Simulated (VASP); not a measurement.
# SnSe in VASP: settings compared

Aim: see how the results for SnSe move with the level of theory and the settings. Levels: r2SCAN-based global hybrid with 35 % exact exchange, r2SCAN-based global hybrid with 50 % exact exchange. Tasks: single point.

Everything below comes from runs of VASP 6.6.1. Logs are shortened: lines on timing, memory, paths and dates and some standing lists are left out, and cuts for length are marked.

## Step 1: The cell of the first run

The cell holds a slab with vacuum, 4 atoms: a = 4.285 Å, b = 4.285 Å, c = 10.991 Å, α = 90.00°, β = 90.00°, γ = 90.00°.

## Step 2: Single point, r2SCAN-based global hybrid with 35 % exact exchange

POSCAR reads:

```
SnSe
1.0
    4.2853274191      0.0000000000      0.0000000000
    0.0000000000      4.2853274191      0.0000000000
    0.0000000000      0.0000000000     10.9906921300
Sn Se
2 2
Direct
    0.0000000000      0.5000000000      0.6277708900
    0.5000000000      0.0000000000      0.3722291100
    0.0000000000      0.5000000000      0.3839605100
    0.5000000000      0.0000000000      0.6160394900
```

INCAR.step1 reads:

```
SYSTEM = SnSe
ALGO = Normal ; EDIFF = 1E-5
ENCUT = 520 ; GGA = PE
ISIF = 2 ; ISMEAR = -1
KPAR = 2 ; LASPH = .True.
LCHARG = .False. ; LREAL = .False.
LWAVE = .True. ; NBANDS = 28
NELM = 80 ; PREC = Accurate
SIGMA = 0.05
```

INCAR.step2 reads:

```
SYSTEM = SnSe
AEXX = 0.35 ; ALGO = Normal
EDIFF = 1E-6 ; ENCUT = 520
ISIF = 2 ; ISMEAR = -1
ISTART = 1 ; KPAR = 2
LASPH = .True. ; LCHARG = .False.
LHFCALC = .True. ; LMIXTAU = .True.
LREAL = .False. ; LWAVE = .False.
METAGGA = R2SCAN ; NBANDS = 28
NELM = 80 ; PREC = Accurate
PRECFOCK = Normal ; SIGMA = 0.05
```

KPOINTS reads:

```
k-points
0
Gamma
  4 4 2
  0 0 0
```

Potentials or basis: VASP PAW PBE potentials, release 64 (Sn_d, Se).

On the command line:

```sh
$ cat potpaw_PBE.64/Sn_d/POTCAR potpaw_PBE.64/Se/POTCAR > POTCAR
$ cp INCAR.step1 INCAR
$ mpirun -np 2 vasp_std > vasp.out
$ cp INCAR.step2 INCAR
$ mpirun -np 2 vasp_std > vasp.out
```

OUTCAR:

```text
SYSTEM = SnSe
   AEXX = 0.35
   EDIFF = 1E-6
   ENCUT = 520
   ISIF = 2
   ISMEAR = -1
   ISTART = 1
   LASPH = .True.
   LHFCALC = .True.
   LREAL = .False.
   METAGGA = R2SCAN
   NELM = 80
   PREC = Accurate
   PRECFOCK = Normal

 ion  position               nearest neighbor table
   1  0.000  0.500  0.628-   3 2.68   4 3.03   4 3.03   4 3.03   4 3.03
   2  0.500  0.000  0.372-   4 2.68   3 3.03   3 3.03   3 3.03   3 3.03
   3  0.000  0.500  0.384-   1 2.68   2 3.03   2 3.03   2 3.03   2 3.03
   4  0.500  0.000  0.616-   2 2.68   1 3.03   1 3.03   1 3.03   1 3.03

  LATTYP: Found a simple tetragonal cell.
 ALAT       =     4.2853274191
 C/A-ratio  =     2.5647263453

  Lattice vectors:

 A1 = (   4.2853274191,   0.0000000000,   0.0000000000)
 A2 = (   0.0000000000,   4.2853274191,   0.0000000000)
 A3 = (   0.0000000000,   0.0000000000,  10.9906921300)

Analysis of symmetry for initial positions (statically):
=====================================================================
 Subroutine PRICEL returns:
 Original cell was already a primitive cell.

 Routine SETGRP: Setting up the symmetry group for a
 simple tetragonal supercell.

 Subroutine GETGRP returns: Found 16 space group operations
 (whereof  8 operations were pure point group operations)
 out of a pool of 16 trial point group operations.

The static configuration has the point symmetry D_2d.
 The point group associated with its full space group is D_4h.

Analysis of symmetry for dynamics (positions and initial velocities):
=====================================================================
 Subroutine PRICEL returns:
 Original cell was already a primitive cell.

 Routine SETGRP: Setting up the symmetry group for a
 simple tetragonal supercell.

 Subroutine GETGRP returns: Found 16 space group operations
 (whereof  8 operations were pure point group operations)
 out of a pool of 16 trial point group operations.

The dynamic configuration has the point symmetry D_2d.
 The point group associated with its full space group is D_4h.

 Subroutine INISYM returns: Found 16 space group operations
 (whereof  8 operations are pure point group operations),
 and found     1 'primitive' translations

----------------------------------------------------------------------------------------

                                     Primitive cell

  volume of cell :     201.8334

  direct lattice vectors                    reciprocal lattice vectors
     4.285327419  0.000000000  0.000000000     0.233354398  0.000000000  0.000000000
     0.000000000  4.285327419  0.000000000     0.000000000  0.233354398  0.000000000
     0.000000000  0.000000000 10.990692130     0.000000000  0.000000000  0.090986081

  length of vectors
     4.285327419  4.285327419 10.990692130     0.233354398  0.233354398  0.090986081

  position of ions in fractional coordinates (direct lattice)
     0.000000000  0.500000000  0.627770890
     0.500000000  0.000000000  0.372229110
     0.000000000  0.500000000  0.383960510
     0.500000000  0.000000000  0.616039490

  ion indices of the primitive-cell ions
   primitive index   ion index
                 1           1
                 2           2
                 3           3
                 4           4

----------------------------------------------------------------------------------------

 KPOINTS: k-points

Automatic generation of k-mesh.
 Grid dimensions read from file:
 generate k-points for:    4    4    2

 Generating k-lattice:

  Cartesian coordinates                     Fractional coordinates (reciprocal lattice)
     0.058338599  0.000000000  0.000000000     0.250000000  0.000000000  0.000000000
     0.000000000  0.058338599  0.000000000     0.000000000  0.250000000  0.000000000
     0.000000000  0.000000000  0.045493040     0.000000000  0.000000000  0.500000000

  Length of vectors
     0.058338599  0.058338599  0.045493040

  Shift w.r.t. Gamma in fractional coordinates (k-lattice)
     0.000000000  0.000000000  0.000000000

 Subroutine IBZKPT returns following result:
 ===========================================

 Found     12 irreducible k-points:

 Following reciprocal coordinates:
            Coordinates               Weight
  0.000000  0.000000  0.000000      1.000000
  0.250000  0.000000  0.000000      4.000000
  0.500000  0.000000  0.000000      2.000000
  0.250000  0.250000  0.000000      4.000000
  0.500000  0.250000  0.000000      4.000000
  0.500000  0.500000  0.000000      1.000000
  0.000000  0.000000  0.500000      1.000000
  0.250000  0.000000  0.500000      4.000000
  0.500000  0.000000  0.500000      2.000000
  0.250000  0.250000  0.500000      4.000000
  0.500000  0.250000  0.500000      4.000000
  0.500000  0.500000  0.500000      1.000000
   k-points           NKPTS =     12   k-points in BZ     NKDIM =     32   number of bands    NBANDS=     28
   number of dos      NEDOS =    301   number of ions     NIONS =      4
   total plane-waves  NPLWV =  86016
   dimension x,y,z NGX =    32 NGY =   32 NGZ =   84
   dimension x,y,z NGXF=    64 NGYF=   64 NGZF=  168
   ions per type =               2   2
   NGX,Y,Z   is equivalent  to a cutoff of  12.41, 12.41, 12.71 a.u.
   NGXF,Y,Z  is equivalent  to a cutoff of  24.83, 24.83, 25.41 a.u.
 SYSTEM =  SnSe
   PREC   = accura    normal or accurate (medium, high low for compatibility)
   ISTART =      1    job   : 0-new  1-cont  2-samecut
   ICHARG =      0    charge: 1-file 2-atom 10-const
   ISPIN  =      1    spin polarized calculation?
   LNONCOLLINEAR =      F non collinear calculations
   LSORBIT =      F    spin-orbit coupling
   LASPH  =      T    aspherical Exc in radial PAW
   ENCUT  =  520.0 eV  38.22 Ry    6.18 a.u.   7.97  7.97 20.44*2*pi/ulx,y,z
   NELM   =     80;   NELMIN=  2; NELMDL=  0     # of ELM steps
   EDIFF  = 0.1E-05   stopping-criterion for ELM
   LREAL  =      F    real-space projection
   EDIFFG = 0.1E-04   stopping-criterion for IOM
   NSW    =      0    number of steps for IOM
   IBRION =     -1    ionic relax: 0-MD 1-quasi-New 2-CG
   NFREE  =      0    steps in history (QN), initial steepest desc. (CG)
   ISIF   =      2    stress and relaxation
   ISYM   =      3    0-nonsym 1-usesym 2-fastsym
   POTIM  = 0.5000    time-step for ionic-motion
   TEBEG  =    0.0;   TEEND  =   0.0 temperature during run
   PSTRESS=    0.0 pullay stress
   NELECT =      40.0000    total number of electrons
   NUPDOWN=      -1.0000    fix difference up-down
   EMIN   =  10.00;   EMAX   =-10.00  energy-range for DOS
   EFERMI =   0.00;   METHOD = LEGACY
   ISMEAR =    -1;   SIGMA  =   0.05  broadening in eV -4-tet -1-fermi 0-gaus
   EFERMI_NEDOS =   21; number of points for ismear=-14 and -15
   IALGO  =     38    algorithm
   IMIX   =      1    mixing-type and parameters
     AMIX     =   0.40;   BMIX     =  1.00
     AMIX_MAG =   1.60;   BMIX_MAG =  1.00
  volume/ion in A,a.u.               =      50.46       340.51
  Fermi-wavevector in a.u.,A,eV,Ry     =   0.954473  1.803693 12.395171  0.911019
  Thomas-Fermi vector in A             =   2.083223
   LORBIT       =      0    0 simple, 1 ext, 2 COOP (PROOUT), +10 PAW based schemes
   METAGGA = R2SCAN    functional components
   LHFCALC =     T    Hartree Fock is set to
   PRECFOCK=normal    Normal, Fast or Accurate (Low or Medium for compatibility)
   ENCUT4O =  -1.0   cutoff for four orbital integrals eV
   NKREDX  =     1    reduce k-point grid by
   NKREDY  =     1    reduce k-point grid by
   NKREDZ  =     1    reduce k-point grid by
   AEXX    =    0.3500 exact exchange contribution
   HFSCREEN=    0.0000 screening length (either q_TF or 0.3 A-1)
   HFSCREENC=   0.0000 screening length for correlation (either q_TF or 0.3 A-1)
   ENCUTFOCK=  -1.0 apply spherical cutoff to Coloumb kernel
   IVDW    =     0    specifies the selected vdW correction
   LEPSILON=     F    determine dielectric tensor
   LRPA    =     F    only Hartree local field effects (RPA)
 non-spin polarized calculation
  energy-cutoff  :      520.00
  volume of cell :      201.83
 maximum number of plane-waves:      5480
 NGX is ok and might be reduce to    32

 number of electron      40.0000021 magnetization

 Free energy of the ion-electron system (eV)
  ---------------------------------------------------
  ext. energy  EPLUGINS =         0.00000000
  ---------------------------------------------------
  free energy    TOTEN  =       -65.39977222 eV

  energy without entropy =      -65.39977222  energy(sigma->0) =      -65.39977222

 E-fermi :   0.6321     XC(G=0):  -4.3349

 val. band max:       -0.4963546454   @ k =   0.5000   0.0000   0.0000
 cond. band min:       2.9023916610   @ k =   0.5000   0.0000   0.0000
 fundamental gap:      3.3987463064
 Fermi energy:         0.6320905441

 k-point     1 :       0.0000    0.0000    0.0000
  band No.  band energies     occupation
      1     -24.9967      2.00000
      2     -24.9926      2.00000
      3     -24.9900      2.00000
      4     -24.9869      2.00000
      5     -24.9599      2.00000
      6     -24.9266      2.00000
[... 20 lines left out ...]
     27       7.5345      0.00000
     28       7.8752      0.00000

 k-point     2 :       0.2500    0.0000    0.0000
  band No.  band energies     occupation
      1     -25.0010      2.00000
      2     -24.9963      2.00000
      3     -24.9875      2.00000
      4     -24.9835      2.00000
      5     -24.9514      2.00000
      6     -24.9281      2.00000
[... 20 lines left out ...]
     27       6.8846      0.00000
     28       7.6503      0.00000

 k-point     3 :       0.5000    0.0000    0.0000
  band No.  band energies     occupation
      1     -25.0039      2.00000
      2     -25.0039      2.00000
      3     -24.9817      2.00000
      4     -24.9817      2.00000
      5     -24.9361      2.00000
      6     -24.9361      2.00000
[... 20 lines left out ...]
     27       7.1236      0.00000
     28       7.1236      0.00000

 k-point     4 :       0.2500    0.2500    0.0000
  band No.  band energies     occupation
      1     -25.0074      2.00000
      2     -25.0048      2.00000
      3     -24.9820      2.00000
      4     -24.9791      2.00000
      5     -24.9435      2.00000
      6     -24.9281      2.00000
[... 20 lines left out ...]
     27       7.2445      0.00000
     28       7.3746      0.00000

 k-point     5 :       0.5000    0.2500    0.0000
  band No.  band energies     occupation
      1     -25.0129      2.00000
      2     -25.0129      2.00000
      3     -24.9760      2.00000
      4     -24.9760      2.00000
      5     -24.9320      2.00000
      6     -24.9320      2.00000
[... 20 lines left out ...]
     27       7.2974      0.00000
     28       7.2974      0.00000

 k-point     6 :       0.5000    0.5000    0.0000
  band No.  band energies     occupation
      1     -25.0215      2.00000
      2     -25.0215      2.00000
      3     -24.9708      2.00000
      4     -24.9708      2.00000
      5     -24.9275      2.00000
      6     -24.9275      2.00000
[... 20 lines left out ...]
     27       8.6656      0.00000
     28       8.6656      0.00000

 k-point     7 :       0.0000    0.0000    0.5000
  band No.  band energies     occupation
      1     -24.9967      2.00000
      2     -24.9925      2.00000
      3     -24.9899      2.00000
      4     -24.9869      2.00000
      5     -24.9599      2.00000
      6     -24.9266      2.00000
[... 20 lines left out ...]
     27       7.5282      0.00000
     28       7.8766      0.00000

 k-point     8 :       0.2500    0.0000    0.5000
  band No.  band energies     occupation
      1     -25.0010      2.00000
      2     -24.9963      2.00000
      3     -24.9875      2.00000
      4     -24.9835      2.00000
      5     -24.9514      2.00000
      6     -24.9281      2.00000
[... 20 lines left out ...]
     27       6.6881      0.00000
     28       7.6856      0.00000

 k-point     9 :       0.5000    0.0000    0.5000
  band No.  band energies     occupation
      1     -25.0039      2.00000
      2     -25.0039      2.00000
      3     -24.9817      2.00000
      4     -24.9817      2.00000
      5     -24.9361      2.00000
      6     -24.9361      2.00000
[... 20 lines left out ...]
     27       7.7868      0.00000
     28       7.7868      0.00000

 k-point    10 :       0.2500    0.2500    0.5000
  band No.  band energies     occupation
      1     -25.0073      2.00000
      2     -25.0048      2.00000
      3     -24.9819      2.00000
      4     -24.9791      2.00000
      5     -24.9435      2.00000
      6     -24.9281      2.00000
[... 20 lines left out ...]
     27       7.2840      0.00000
     28       7.4194      0.00000

 k-point    11 :       0.5000    0.2500    0.5000
  band No.  band energies     occupation
      1     -25.0129      2.00000
      2     -25.0129      2.00000
      3     -24.9760      2.00000
      4     -24.9760      2.00000
      5     -24.9320      2.00000
      6     -24.9320      2.00000
[... 20 lines left out ...]
     27       7.4740      0.00000
     28       7.4740      0.00000

 k-point    12 :       0.5000    0.5000    0.5000
  band No.  band energies     occupation
      1     -25.0215      2.00000
      2     -25.0215      2.00000
      3     -24.9708      2.00000
      4     -24.9708      2.00000
      5     -24.9275      2.00000
      6     -24.9275      2.00000
[... 20 lines left out ...]
     27       8.7181      0.00000
     28       8.7181      0.00000

------------------------ aborting loop because EDIFF is reached ----------------------------------------

  FORCE on cell =-STRESS in cart. coord.  units (eV):
  Direction    XX          YY          ZZ          XY          YZ          ZX
  --------------------------------------------------------------------------------------
  -------------------------------------------------------------------------------------
  Total       -0.6073940     -0.6073940     -1.5254381      0.0000000      0.0000000      0.0000000
  in kB       -4.8215649     -4.8215649    -12.1091071      0.0000000      0.0000000      0.0000000
  external PRESSURE =      -7.2507456 kB  Pullay stress =       0.0000000 kB

 VOLUME and BASIS-vectors are now :
 -----------------------------------------------------------------------------
  energy-cutoff  :      520.00
  volume of cell :      201.83
      direct lattice vectors                 reciprocal lattice vectors
     4.285327419  0.000000000  0.000000000     0.233354398  0.000000000  0.000000000
     0.000000000  4.285327419  0.000000000     0.000000000  0.233354398  0.000000000
     0.000000000  0.000000000 10.990692130     0.000000000  0.000000000  0.090986081

 POSITION                                       TOTAL-FORCE (eV/Angst)
 -----------------------------------------------------------------------------------
      0.00000      2.14266      6.89964         0.000000      0.000000     -0.206067
      2.14266      0.00000      4.09106         0.000000     -0.000000      0.206067
      0.00000      2.14266      4.21999         0.000000      0.000000      0.327703
      2.14266      0.00000      6.77070         0.000000      0.000000     -0.327703
 -----------------------------------------------------------------------------------
    total drift:                               -0.000000     -0.000000     -0.000000

  FREE ENERGIE OF THE ION-ELECTRON SYSTEM (eV)
  ---------------------------------------------------
  free  energy   TOTEN  =       -65.3997722218 eV

  energy  without entropy=      -65.3997722217  energy(sigma->0) =      -65.39977222
```

It took 40 min on 2 MPI ranks of Intel Xeon Platinum 8488C (Sapphire Rapids), shared host; peak memory 0.4 GiB.

Results:

| Item | Value |
| --- | --- |
| Free energy | -65.3998 eV |
| Largest force | 0.328 eV/Å |
| Band gap on the k mesh | 3.40 eV |

Forces in eV/Å, atoms in the order of the input:
```
Sn   0.000  0.000 -0.206
Sn   0.000  0.000  0.206
Se   0.000  0.000  0.328
Se   0.000  0.000 -0.328
```

Caveat: there is no dipole correction, which matters where the two faces differ; the PAW data sets were made with another functional, which shifts forces and pressure a little; spin-orbit coupling is left out, which moves the levels of the heavy elements.

(Continued in part 2 of 2.)
